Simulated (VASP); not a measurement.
Runs of VASP 6.6.1 on Cr. The structure is that of space group R-3m (No. 166), or close to it. The cells are those of the table. 

```tsv
cell	further INCAR settings	gap on the mesh (eV)	pressure (GPa)
a = 2.989 Å, angles 45.7°, 1 atom	ALGO = Fast; EDIFF = 1e-07; NBANDS = 12	none	0.4
a = 2.480 Å, angles 67.3°, 1 atom	ALGO = Fast; EDIFF = 1e-07; NBANDS = 12	none	(a)
a = 2.336 Å, angles 82.7°, 1 atom	ALGO = Fast; EDIFF = 1e-06; NBANDS = 12	none	-7.1
a = 3.577 Å, angles 33.6°, 1 atom	ALGO = Fast; EDIFF = 1e-06; NBANDS = 12	none	73.0
a = 2.386 Å, angles 75.3°, 1 atom	ALGO = Fast; EDIFF = 1e-07; NBANDS = 12	none	(b)
```

Alike in all rows: task single point; level PBEsol; potentials or basis VASP PAW PBE potentials, release 64 (Cr_pv); no spin polarisation; k mesh 24 × 24 × 24; cutoff (eV) 520; smearing gaussian 0.15 eV.

Question: Estimate the missing entries.

Answer: (a) -18.1; (b) -13.8.

Caveats: the PAW data sets were made with another functional, which shifts forces and pressure a little; the run has no spin polarisation.

A gap of «none» marks levels without a gap at the run's occupations.

Time and hardware: 5 timed runs behind this (PBEsol single point) took 67 s to 4.1 min of wall time each (median 87 s), on one MPI rank of AMD EPYC 9R45 (Zen 5). Launch command: `mpirun -np 1 vasp_std > vasp.out`. The hosts were shared, so the times are rough.
